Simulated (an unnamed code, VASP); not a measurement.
## AlFe3: VASP beside the unnamed code

```
Al Fe
1.0
     0.00000    2.83204    2.83204
     2.83204    0.00000    2.83204
     2.83204    2.83204    0.00000
Al Fe
1 3
Direct
  0.00000 0.00000 0.00000
  0.50000 0.50000 0.50000
  0.25000 0.25000 0.25000
  0.75000 0.75000 0.75000
```

Alike in both runs: task single point; functional r2SCAN; k mesh 12 × 12 × 12; occupations gaussian, width 0.1 eV; collinear spin.

|  | VASP | unnamed code |
| --- | --- | --- |
| version | VASP 6.6.1 | unnamed code |
| potentials or method | VASP PAW PBE potentials, release 64 (Al, Fe) | scalar-relativistic, plane waves, PAW |
| plane-wave cutoff (eV) | 520 | 500 |
| valence electrons in the cell | 27 | 51 |

VASP gave:

```
gap on the k mesh at the Fermi level (eV)                     : none
pressure (GPa)                                                : 10.3
net moment per atom (μB)                                      : 1.75
size of the moment on the site where the two differ most (μB) : 2.50
```

Q: Which values does the unnamed code return?

A: gap on the k mesh at the Fermi level (eV): none; pressure (GPa): 10.6; net moment per atom (μB): 1.75; size of the moment on the site where the two differ most (μB): 2.55.

VASP's potentials were made for PBE, not for r2SCAN. Site moments also hang on the region over which each program counts them. A gap of «none» marks a metal or a gap that the smearing closes. The functional is the same, so the differences come from potentials, cutoffs and numerics. VASP's potentials hold 27 valence electrons a cell and the unnamed code's 51, so a difference there can come from the potentials and not from the codes. The unnamed code's warnings: stability check not made.

How long it took:

|  | VASP | unnamed code |
| --- | --- | --- |
| wall time | not given | 66 s |
| run on | 1 core | 1 thread |
| processor | virtual AMD Turin | Arm Neoverse V1 |
| launch command | `mpirun -np 1 vasp_std > vasp.out` | `dft run input.yaml --threads 1 --pin off --max-ram 2560MiB --backend cpu --events-out ev --progress --plain --runs-dir out` |

Each time is that of a single run on a shared host, so it is rough. A run may also have computed things that aren't shown. The unnamed code was a development build.
